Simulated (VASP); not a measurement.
# Hg3S (P6/mmm) in VASP: single point with r2SCAN

Aim: the single point of Hg3S with r2SCAN.

Program: VASP 6.6.1. These are calculated values, not measurements. Logs are shortened: lines on timing, memory, paths and dates and some standing lists are left out, and cuts for length are marked.

## Step 1: The cell of the first run

Symmetry: P6/mmm, No. 191, hexagonal system. The conventional cell has a = 5.827 Å, b = 5.827 Å, c = 4.844 Å, α = 90.00°, β = 90.00°, γ = 120.00°. Hg (site symmetry 6/mmm) has 2 S at 2.42 Å within 3.2 Å. Hg (site symmetry -6m2) has 9 Hg at 3.36 to 4.15 Å and 3 S at 3.36 Å within 4.4 Å. S (site symmetry 6/mmm) has 2 Hg at 2.42 Å within 3.2 Å.

## Step 2: Single point, r2SCAN

Input file POSCAR:

```
Hg3S
1.0
    5.8272241638      0.0000000000      0.0000000000
   -2.9136120819      5.0465241594      0.0000000000
    0.0000000000      0.0000000000      4.8436001939
Hg S
3 1
Direct
    0.0000000000      0.0000000000      0.5000000000
    0.3333333333      0.6666666667      0.0000000000
    0.6666666667      0.3333333333      0.0000000000
    0.0000000000      0.0000000000      0.0000000000
```

Input file INCAR.step1:

```
PREC = Accurate
ENCUT = 550
ISMEAR = 0
SIGMA = 0.1
LREAL = False
LASPH = True
NELM = 120
NBANDS = 29
GGA = PE
ALGO = Normal
EDIFF = 1E-5
LWAVE = True
LCHARG = False
GGA_COMPAT = False
```

Input file INCAR.step2:

```
PREC = Accurate
ENCUT = 550
EDIFF = 1E-6
ISMEAR = 0
SIGMA = 0.1
LREAL = False
LASPH = True
NELM = 120
ALGO = Normal
ISIF = 2
LWAVE = False
LCHARG = False
METAGGA = R2SCAN
LMIXTAU = True
NBANDS = 29
ISTART = 1
GGA_COMPAT = False
```

Input file KPOINTS:

```
regular mesh
0
Gamma
  12 12 10
```

Potentials or basis: VASP PAW PBE potentials, release 64 (Hg, S).

Command:

```sh
> cat potpaw_PBE.64/Hg/POTCAR potpaw_PBE.64/S/POTCAR > POTCAR
> cp INCAR.step1 INCAR
> mpirun -np 1 vasp_std > vasp.out
> cp INCAR.step2 INCAR
> mpirun -np 1 vasp_std > vasp.out
```

OUTCAR:

```text
PREC = Accurate
   ENCUT = 550
   EDIFF = 1E-6
   ISMEAR = 0
   LREAL = False
   LASPH = True
   NELM = 120
   ISIF = 2
   METAGGA = R2SCAN
   ISTART = 1

 ion  position               nearest neighbor table
   1  0.000  0.000  0.500-   4 2.42   4 2.42
   2  0.333  0.667  0.000-   3 3.36   3 3.36   3 3.36
   3  0.667  0.333  0.000-   2 3.36   2 3.36   2 3.36
   4  0.000  0.000  0.000-   1 2.42   1 2.42

  LATTYP: Found a hexagonal cell.
 ALAT       =     5.8272241638
 C/A-ratio  =     0.8312019682

  Lattice vectors:

 A1 = (   5.8272241638,   0.0000000000,   0.0000000000)
 A2 = (  -2.9136120819,   5.0465241594,   0.0000000000)
 A3 = (   0.0000000000,   0.0000000000,   4.8436001939)

Analysis of symmetry for initial positions (statically):
=====================================================================
 Subroutine PRICEL returns:
 Original cell was already a primitive cell.

 Routine SETGRP: Setting up the symmetry group for a
 hexagonal supercell.

 Subroutine GETGRP returns: Found 24 space group operations
 (whereof 24 operations were pure point group operations)
 out of a pool of 24 trial point group operations.

The static configuration has the point symmetry D_6h.

Analysis of symmetry for dynamics (positions and initial velocities):
=====================================================================
 Subroutine PRICEL returns:
 Original cell was already a primitive cell.

 Routine SETGRP: Setting up the symmetry group for a
 hexagonal supercell.

 Subroutine GETGRP returns: Found 24 space group operations
 (whereof 24 operations were pure point group operations)
 out of a pool of 24 trial point group operations.

The dynamic configuration has the point symmetry D_6h.

 Subroutine INISYM returns: Found 24 space group operations
 (whereof 24 operations are pure point group operations),
 and found     1 'primitive' translations

----------------------------------------------------------------------------------------

                                     Primitive cell

  volume of cell :     142.4369

  direct lattice vectors                    reciprocal lattice vectors
     5.827224164  0.000000000  0.000000000     0.171608294  0.099078095  0.000000000
    -2.913612082  5.046524159  0.000000000     0.000000000  0.198156190  0.000000000
     0.000000000  0.000000000  4.843600194     0.000000000  0.000000000  0.206457998

  length of vectors
     5.827224164  5.827224164  4.843600194     0.198156190  0.198156190  0.206457998

  position of ions in fractional coordinates (direct lattice)
     0.000000000  0.000000000  0.500000000
     0.333333333  0.666666667  0.000000000
     0.666666667  0.333333333  0.000000000
     0.000000000  0.000000000  0.000000000

  ion indices of the primitive-cell ions
   primitive index   ion index
                 1           1
                 2           2
                 3           3
                 4           4

----------------------------------------------------------------------------------------

 KPOINTS: regular mesh

Automatic generation of k-mesh.
 Grid dimensions read from file:
 generate k-points for:   12   12   10

 Generating k-lattice:

  Cartesian coordinates                     Fractional coordinates (reciprocal lattice)
     0.014300691  0.008256508  0.000000000     0.083333333 -0.000000000  0.000000000
     0.000000000  0.016513016  0.000000000     0.000000000  0.083333333  0.000000000
     0.000000000  0.000000000  0.020645800     0.000000000  0.000000000  0.100000000

  Length of vectors
     0.016513016  0.016513016  0.020645800

  Shift w.r.t. Gamma in fractional coordinates (k-lattice)
     0.000000000  0.000000000  0.000000000

 Subroutine IBZKPT returns following result:
 ===========================================

 Found    114 irreducible k-points:

 Following reciprocal coordinates:
            Coordinates               Weight
  0.000000  0.000000  0.000000      1.000000
  0.083333  0.000000  0.000000      6.000000
  0.166667  0.000000  0.000000      6.000000
  0.250000  0.000000  0.000000      6.000000
  0.333333  0.000000  0.000000      6.000000
  0.416667  0.000000  0.000000      6.000000
[... 16 lines left out ...]
  0.250000  0.000000  0.100000     12.000000
  0.333333  0.000000  0.100000     12.000000
 [... further k-points ...]
   k-points           NKPTS =    114   k-points in BZ     NKDIM =    114   number of bands    NBANDS=     29
   number of dos      NEDOS =    301   number of ions     NIONS =      4
   total plane-waves  NPLWV =  92160
   dimension x,y,z NGX =    48 NGY =   48 NGZ =   40
   dimension x,y,z NGXF=    96 NGYF=   96 NGZF=   80
   ions per type =               3   1
   NGX,Y,Z   is equivalent  to a cutoff of  13.69, 13.69, 13.73 a.u.
   NGXF,Y,Z  is equivalent  to a cutoff of  27.39, 27.39, 27.46 a.u.
 SYSTEM =  unknown system
   PREC   = accura    normal or accurate (medium, high low for compatibility)
   ISTART =      1    job   : 0-new  1-cont  2-samecut
   ICHARG =      0    charge: 1-file 2-atom 10-const
   ISPIN  =      1    spin polarized calculation?
   LNONCOLLINEAR =      F non collinear calculations
   LSORBIT =      F    spin-orbit coupling
   LASPH  =      T    aspherical Exc in radial PAW
   ENCUT  =  550.0 eV  40.42 Ry    6.36 a.u.  11.14 11.14  9.26*2*pi/ulx,y,z
   NELM   =    120;   NELMIN=  2; NELMDL=  0     # of ELM steps
   EDIFF  = 0.1E-05   stopping-criterion for ELM
   LREAL  =      F    real-space projection
   EDIFFG = 0.1E-04   stopping-criterion for IOM
   NSW    =      0    number of steps for IOM
   IBRION =     -1    ionic relax: 0-MD 1-quasi-New 2-CG
   NFREE  =      0    steps in history (QN), initial steepest desc. (CG)
   ISIF   =      2    stress and relaxation
   ISYM   =      2    0-nonsym 1-usesym 2-fastsym
   POTIM  = 0.5000    time-step for ionic-motion
   TEBEG  =    0.0;   TEEND  =   0.0 temperature during run
   PSTRESS=    0.0 pullay stress
   NELECT =      42.0000    total number of electrons
   NUPDOWN=      -1.0000    fix difference up-down
   EMIN   =  10.00;   EMAX   =-10.00  energy-range for DOS
   EFERMI =   0.00;   METHOD = LEGACY
   ISMEAR =     0;   SIGMA  =   0.10  broadening in eV -4-tet -1-fermi 0-gaus
   EFERMI_NEDOS =   21; number of points for ismear=-14 and -15
   IALGO  =     38    algorithm
   IMIX   =      4    mixing-type and parameters
     AMIX     =   0.40;   BMIX     =  1.00
     AMIX_MAG =   1.60;   BMIX_MAG =  1.00
  volume/ion in A,a.u.               =      35.61       240.30
  Fermi-wavevector in a.u.,A,eV,Ry     =   1.089642  2.059125 16.154463  1.187320
  Thomas-Fermi vector in A             =   2.225850
   LORBIT       =      0    0 simple, 1 ext, 2 COOP (PROOUT), +10 PAW based schemes
   METAGGA = R2SCAN    functional components
   LHFCALC =     F    Hartree Fock is set to
   AEXX    =    0.0000 exact exchange contribution
   IVDW    =     0    specifies the selected vdW correction
   LEPSILON=     F    determine dielectric tensor
   LRPA    =     F    only Hartree local field effects (RPA)
 non-spin polarized calculation
 Gauss-broadening in eV      SIGMA  =   0.10
  energy-cutoff  :      550.00
  volume of cell :      142.44
 maximum number of plane-waves:      4201
 NGX is ok and might be reduce to    48

 number of electron      42.0000005 magnetization

 Free energy of the ion-electron system (eV)
  ---------------------------------------------------
  ext. energy  EPLUGINS =         0.00000000
  ---------------------------------------------------
  free energy    TOTEN  =      -154.72384625 eV

  energy without entropy =     -154.71055405  energy(sigma->0) =     -154.71720015

 E-fermi :  -0.2310     XC(G=0):  -8.5922

 val. band max:       -0.2396910048   @ k =   0.1667   0.0000   0.5000
 cond. band min:      -0.2224166972   @ k =   0.4167   0.1667   0.2000
 fundamental gap:      0.0172743076
 Fermi energy:        -0.2309611069

 k-point     1 :       0.0000    0.0000    0.0000
  band No.  band energies     occupation
      1     -13.7371      2.00000
      2      -7.2133      2.00000
      3      -7.2133      2.00000
      4      -6.9587      2.00000
      5      -6.9587      2.00000
      6      -6.8567      2.00000
[... 21 lines left out ...]
     28       7.7772      0.00000
     29       7.9260      0.00000

 k-point     2 :       0.0833    0.0000    0.0000
  band No.  band energies     occupation
      1     -13.7354      2.00000
      2      -7.2139      2.00000
      3      -7.2135      2.00000
      4      -6.9596      2.00000
      5      -6.9582      2.00000
      6      -6.8483      2.00000
[... 21 lines left out ...]
     28       7.7927      0.00000
     29       7.8866      0.00000

 k-point     3 :       0.1667    0.0000    0.0000
  band No.  band energies     occupation
      1     -13.7306      2.00000
      2      -7.2154      2.00000
      3      -7.2138      2.00000
      4      -6.9625      2.00000
      5      -6.9567      2.00000
      6      -6.8249      2.00000
[... 21 lines left out ...]
     28       7.4432      0.00000
     29       8.0317      0.00000

 k-point     4 :       0.2500    0.0000    0.0000
  band No.  band energies     occupation
      1     -13.7241      2.00000
      2      -7.2174      2.00000
      3      -7.2141      2.00000
      4      -6.9667      2.00000
      5      -6.9547      2.00000
      6      -6.7929      2.00000
[... 21 lines left out ...]
     28       6.9942      0.00000
     29       7.6213      0.00000

 k-point     5 :       0.3333    0.0000    0.0000
  band No.  band energies     occupation
      1     -13.7177      2.00000
      2      -7.2195      2.00000
      3      -7.2141      2.00000
      4      -6.9712      2.00000
      5      -6.9526      2.00000
      6      -6.7629      2.00000
[... 21 lines left out ...]
     28       6.5538      0.00000
     29       7.3235      0.00000
[... 510 lines left out ...]
     28       7.3054      0.00000
     29       8.3129      0.00000

 k-point    22 :       0.1667    0.0000    0.1000
  band No.  band energies     occupation
      1     -13.6732      2.00000
      2      -7.2405      2.00000
      3      -7.2391      2.00000
      4      -6.9956      2.00000
      5      -6.9624      2.00000
      6      -6.9575      2.00000
[... 21 lines left out ...]
     28       6.9566      0.00000
     29       8.3232      0.00000

 k-point    23 :       0.2500    0.0000    0.1000
  band No.  band energies     occupation
      1     -13.6666      2.00000
      2      -7.2420      2.00000
      3      -7.2403      2.00000
      4      -6.9740      2.00000
      5      -6.9632      2.00000
      6      -6.9551      2.00000
[... 21 lines left out ...]
     28       6.5687      0.00000
     29       7.7050      0.00000

 k-point    24 :       0.3333    0.0000    0.1000
  band No.  band energies     occupation
      1     -13.6601      2.00000
      2      -7.2425      2.00000
      3      -7.2415      2.00000
      4      -6.9709      2.00000
      5      -6.9527      2.00000
      6      -6.9478      2.00000
[... 21 lines left out ...]
     28       6.4019      0.00000
     29       7.3695      0.00000

 [... further k-points ...]
[... 5 lines left out ...]
  --------------------------------------------------------------------------------------
  -------------------------------------------------------------------------------------
  Total        0.0515310      0.0515310      0.2893233      0.0000000     -0.0000000      0.0000000
  in kB        0.5796378      0.5796378      3.2544056      0.0000000     -0.0000000      0.0000000
  external PRESSURE =       1.4712271 kB  Pullay stress =       0.0000000 kB

 VOLUME and BASIS-vectors are now :
 -----------------------------------------------------------------------------
  energy-cutoff  :      550.00
  volume of cell :      142.44
      direct lattice vectors                 reciprocal lattice vectors
     5.827224164  0.000000000  0.000000000     0.171608294  0.099078095  0.000000000
    -2.913612082  5.046524159  0.000000000     0.000000000  0.198156190  0.000000000
     0.000000000  0.000000000  4.843600194     0.000000000  0.000000000  0.206457998

 POSITION                                       TOTAL-FORCE (eV/Angst)
 -----------------------------------------------------------------------------------
      0.00000      0.00000      2.42180        -0.000000      0.000000      0.000000
     -0.00000      3.36435      0.00000        -0.000000     -0.000000      0.000000
      2.91361      1.68217      0.00000         0.000000      0.000000      0.000000
      0.00000      0.00000      0.00000        -0.000000      0.000000      0.000000
 -----------------------------------------------------------------------------------
    total drift:                               -0.000000      0.000000      0.000000

  FREE ENERGIE OF THE ION-ELECTRON SYSTEM (eV)
  ---------------------------------------------------
  free  energy   TOTEN  =      -154.7238462525 eV

  energy  without entropy=     -154.7105540476  energy(sigma->0) =     -154.71720015
```

It took 35 min on 1 thread of Intel Xeon Platinum 8375C at 2.90GHz (Ice Lake), shared host; peak memory 0.62 GiB.

What came out:

| Quantity | Value |
| --- | --- |
| Free energy | -154.7238 eV |
| Pressure | 0.1 GPa |
| Band gap on the k mesh | zero (bands 21 and 22 overlap by 1.01 eV) |

Caveat: the PAW data sets were made with another functional, which shifts forces and pressure a little; spin-orbit coupling is left out, which moves the levels of the heavy elements.
